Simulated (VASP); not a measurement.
## Al3InN4: relaxation of cell and atoms with PBE

Al3InN4:

```xyz
8
Lattice="3.0178 -4.2587 0.0000 3.0178 4.2587 0.0000 0.0000 0.0000 3.0042" Properties=species:S:1:pos:R:3 pbc="T T T"
Al    1.5089   -2.1293    1.5021
Al    1.5089    2.1293    1.5021
Al    0.0000    0.0000    0.0000
In    3.0178    0.0000    0.0000
N     3.0178   -2.2212    0.0000
N     4.6641    0.0000    1.5021
N     1.3716    0.0000    1.5021
N     3.0178    2.2212    0.0000
```

- Program: VASP 6.6.1
- Task: relaxation of cell and atoms
- Functional: PBE
- Potentials or basis: VASP PAW PBE potentials, release 64 (Al, In_d, N)
- Cutoff: 600 eV
- k mesh: 6 × 6 × 8
- Occupations: gaussian, width 0.02 eV
- Spin: no spin polarisation
- Dipole correction: no
- Further INCAR settings: ALGO = Normal; EDIFF = 1e-07; IBRION = 2; EDIFFG = -0.01; NSW = 100; ISIF = 3

| Quantity | Value |
| --- | --- |
| Relaxed volume | 9.64 Å³/atom |
| Relaxed cell | a = 5.218 Å, b = 5.218 Å, c = 3.002 Å, α = 90.00°, β = 90.00°, γ = 109.35° |
| Space group after relaxing (to 0.1 Å) | Cmmm (No. 65) |
| Energy gained by relaxing | 0.0 meV/atom |
| Ionic steps | 2 |
| Pressure after relaxing | 0.1 GPa |
| Largest force after relaxing | 0.005 eV/Å |
| Band gap on the k mesh | 2.91 eV (least direct gap 3.02 eV) |

Forces on the atoms (eV/Å):
```
Al   0.000  0.000  0.000
Al   0.000  0.000  0.000
Al   0.000  0.000  0.000
In   0.000  0.000  0.000
N    0.000  0.005  0.000
N   -0.004  0.000  0.000
N    0.004  0.000  0.000
N    0.000 -0.005  0.000
```

Final structure:
```
Al In N
1.0
     3.01709   -4.25722    0.00000
     3.01709    4.25722    0.00000
     0.00000    0.00000    3.00235
Al In N
3 1 4
Direct
  0.50000 0.00000 0.50000
  0.00000 0.50000 0.50000
  0.00000 0.00000 0.00000
  0.50000 0.50000 0.00000
  0.76089 0.23911 0.00000
  0.77297 0.77297 0.50000
  0.22703 0.22703 0.50000
  0.23911 0.76089 0.00000
```

Levels at points of the mesh, in eV from the valence-band top:
```csv
k point,band 18,band 19,band 20,band 21,band 22,band 23,band 24,band 25
"(0.00, 0.00, 0.00)",-0.33,-0.24,-0.22,-0.21,2.91,3.23,4.71,4.97
"(0.50, 0.00, 0.00)",-0.77,-0.76,-0.12,0.00,4.93,4.96,5.63,5.87
"(0.50, 0.50, 0.00)",-1.43,-1.33,-0.91,-0.44,5.31,5.82,7.04,7.15
"(0.00, 0.00, 0.50)",-3.53,-3.14,-1.08,-0.09,6.01,6.22,6.30,7.03
"(0.50, 0.00, 0.50)",-1.82,-1.75,-1.69,-1.45,4.88,4.95,5.75,5.95
"(0.50, 0.50, 0.50)",-1.02,-0.94,-0.20,-0.07,2.96,2.96,4.51,4.83
```

Wall time 3 min on 1 thread of AMD EPYC 9755 128-Core Processor (shared host), peak memory 0.27 GiB.

Caveat: spin-orbit coupling is left out, which moves the levels of the heavy elements. A k mesh can miss the band edges.
